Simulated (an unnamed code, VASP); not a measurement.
# As5S in VASP and in the unnamed code

INCAR

```
PREC     = Accurate       # precision mode
ENCUT    = 510            # plane-wave cutoff, eV
EDIFF    = 1E-7           # SCF threshold, eV
ISMEAR   = 0              # smearing method
SIGMA    = 0.1            # smearing width, eV
LREAL    = False          # projectors in reciprocal space
LASPH    = True           # aspherical terms in the spheres
NELM     = 120            # most SCF steps
ALGO     = Normal         # electronic algorithm
ISIF     = 3              # what is computed and relaxed
LWAVE    = False          # write WAVECAR
LCHARG   = False          # write CHGCAR
GGA      = PE             # functional
IBRION   = 2              # ionic algorithm
NSW      = 90             # ionic steps
EDIFFG   = -0.04          # ionic threshold
GGA_COMPAT= False        
NELMIN   = 4
```

File KPOINTS:

```
Automatic mesh
0
Gamma
  3 3 4
```

Contents of POSCAR:

```
As5S
1.0
    6.0489773800      0.0000000000      0.0000000000
   -3.0244886900      5.2385680800      0.0000000000
    0.0000000000      0.0000000000      5.4392357200
As S
5 1
Direct
    0.0000000000      0.3345335700      0.0000000000
    0.6654664300      0.6654664300      0.0000000000
    0.3345335700      0.0000000000      0.0000000000
    0.6666666700      0.3333333300      0.5000000000
    0.3333333300      0.6666666700      0.5000000000
    0.0000000000      0.0000000000      0.5000000000
```

Input for the unnamed code:

```yaml
crystal:
  lattice:
    - [6.04897738, 0.0, 0.0]
    - [-3.02448869, 5.23856808, 0.0]
    - [0.0, 0.0, 5.43923572]
  atoms:
    - { symbol: As, position: [0.0, 0.33453357, 0.0] }
    - { symbol: As, position: [0.66546643, 0.66546643, 0.0] }
    - { symbol: As, position: [0.33453357, 0.0, 0.0] }
    - { symbol: As, position: [0.66666667, 0.33333333, 0.5] }
    - { symbol: As, position: [0.33333333, 0.66666667, 0.5] }
    - { symbol: S, position: [0.0, 0.0, 0.5] }
basis:
  ecutwfc: 420
kpoints:
  mp_grid: { grid: [3, 3, 4] }
hamiltonian:
  xc: pbe
scf:
  occupations: { method: gaussian, width: 0.1 }
  lower_state_search: "off"
output:
  forces: true
  stress: true
  eigenvalues: true
relax:
  adjacent_minimum: "off"
  f_tol: 0.04
  max_steps: 70
  cell: { stress_tol: 0.4 }
```

Alike in both runs: task relaxation of cell and atoms; functional PBE; k mesh 3 × 3 × 4; occupations gaussian, width 0.1 eV; no spin polarisation.

|  | VASP | unnamed code |
| --- | --- | --- |
| version | VASP 6.6.1 | unnamed code |
| potentials or method | VASP PAW PBE potentials, release 64 (As_d, S) | scalar-relativistic, plane waves, PAW |
| plane-wave cutoff (eV) | 510 | 420 |
| valence electrons in the cell | 81 | 81 |

```csv
,VASP,unnamed code,unnamed code less VASP
"gap on the k mesh at the Fermi level, each at its own relaxed structure (eV)",none,none,-
relaxed volume (Å³/atom),20.37,20.35,-0.014
relaxed length of the cell vector where the two differ most in proportion (Å),5.422,5.400,-0.0223
```

A gap of «none» marks a metal or a gap that the smearing closes.

The k mesh is coarse, so the values compare programs but aren't converged. Noted on VASP's run: the volume moved by over 15 %.

Run times:

- unnamed code: 141 s of wall time on 1 thread of an AMD EPYC (Zen 3), started by `dft run input.yaml --threads 1 --pin off --max-ram 2560MiB --backend cpu --events-out ev --progress --plain --runs-dir out`.

Each run was timed once on a host shared with other jobs, which can slow it. The unnamed code's time covers its whole relaxation, of 12 steps. The unnamed code was a development build. These times show the scale of the cost.
